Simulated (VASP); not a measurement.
Wanted: the native input for a VASP 6.6.1 run.

```
Task                   : single point
Functional             : PBEsol
Potentials or basis    : VASP PAW PBE potentials, release 64 (Tc_pv)
Cutoff                 : 500 eV
k mesh                 : 10 × 10 × 10
Occupations            : fermi-dirac, width 0.05 eV
Spin                   : no spin polarisation
Dipole correction      : no
Further INCAR settings : ALGO = Normal; EDIFF = 1e-06; NBANDS = 12
```

The structure of Tc lies in POSCAR:

```
Tc
1.0
    0.0000000000      1.9175992809      1.9175992809
    1.9175992809      0.0000000000      1.9175992809
    1.9175992809      1.9175992809      0.0000000000
Tc
1
Direct
    0.0000000000      0.0000000000      0.0000000000
```

This isn't the form of Tc at room conditions, which is hcp.

These files were run (other wordings do the same):

INCAR

```
  ALGO = Normal
  EDIFF = 1E-6
  ENCUT = 500
  GGA = PS
  GGA_COMPAT = F
  ISIF = 2
  ISMEAR = -1
  LASPH = T
  LCHARG = F
  LREAL = F
  LWAVE = F
  NBANDS = 12
  NELM = 120
  PREC = Accurate
  SIGMA = 0.05
```

KPOINTS

```
k-points
0
Gamma
  10 10 10
```

Potentials or basis: VASP PAW PBE potentials, release 64 (Tc_pv).

Launch:

```bash
$ cat potpaw_PBE.64/Tc_pv/POTCAR > POTCAR
$ mpirun -np 1 vasp_std > vasp.out
```

It gave:

```
Pressure               : -0.8 GPa
Band gap on the k mesh : zero (an odd number of electrons rules out a gap without spin polarisation)
```

Caveat: the PAW data sets were made with another functional, which shifts forces and pressure a little.

Run time: 4.6 s on 1 thread of Intel(R) Xeon(R) Platinum 8559C (Emerald Rapids), with other jobs on the host, peak memory 0.12 GiB.
